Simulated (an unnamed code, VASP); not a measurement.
## Na2HgH4 in VASP and in the unnamed code

```xyz
7
Lattice="0.0000 3.5715 3.5715 3.5715 0.0000 3.5715 3.5715 3.5715 0.0000" Properties=species:S:1:pos:R:3 pbc="T T T"
Na    1.7857    1.7857    1.7857
Na    3.5715    3.5715    3.5715
Hg    5.3572    5.3572    5.3572
H     3.0427    0.5287    3.0427
H     0.5287    0.5287    0.5287
H     0.5287    3.0427    3.0427
H     3.0427    3.0427    0.5287
```

Alike in both runs: functional PBE; k mesh 10 × 10 × 10; occupations gaussian, width 0.1 eV; no spin polarisation.

The unnamed code relaxed the structure, and its values are those at the end. VASP's run is a single point on that final structure, the one shown.

|  | VASP | unnamed code |
| --- | --- | --- |
| version | VASP 6.6.1 | unnamed code |
| potentials or method | VASP PAW PBE potentials, release 64 (Na_pv, Hg, H) | scalar-relativistic, plane waves, PAW |
| plane-wave cutoff (eV) | 520 | 420 |
| valence electrons in the cell | 30 | 42 |

```csv
,VASP,unnamed code,unnamed code less VASP
gap on the k mesh at the Fermi level (eV),none,none,-
pressure (GPa),0.0,0.0,+0.02
```

A gap of «none» marks a metal or a gap that the smearing closes. The functional is the same, so the differences come from potentials, cutoffs and numerics. VASP's potentials hold 30 valence electrons a cell and the unnamed code's 42, so a difference there can come from the potentials and not from the codes.

Neither program's run includes spin-orbit coupling.

How long it took:

- unnamed code: 44 s of wall time on 1 thread of an Arm Neoverse V1, started by `dft run input.yaml --threads 1 --pin off --max-ram 2048MiB --backend cpu --events-out ev --progress --plain --runs-dir out`.

Each time is that of a single run on a shared host, so it is rough. The unnamed code's time covers its whole relaxation, of 4 steps. The unnamed code was a development build. These times show the scale of the cost.
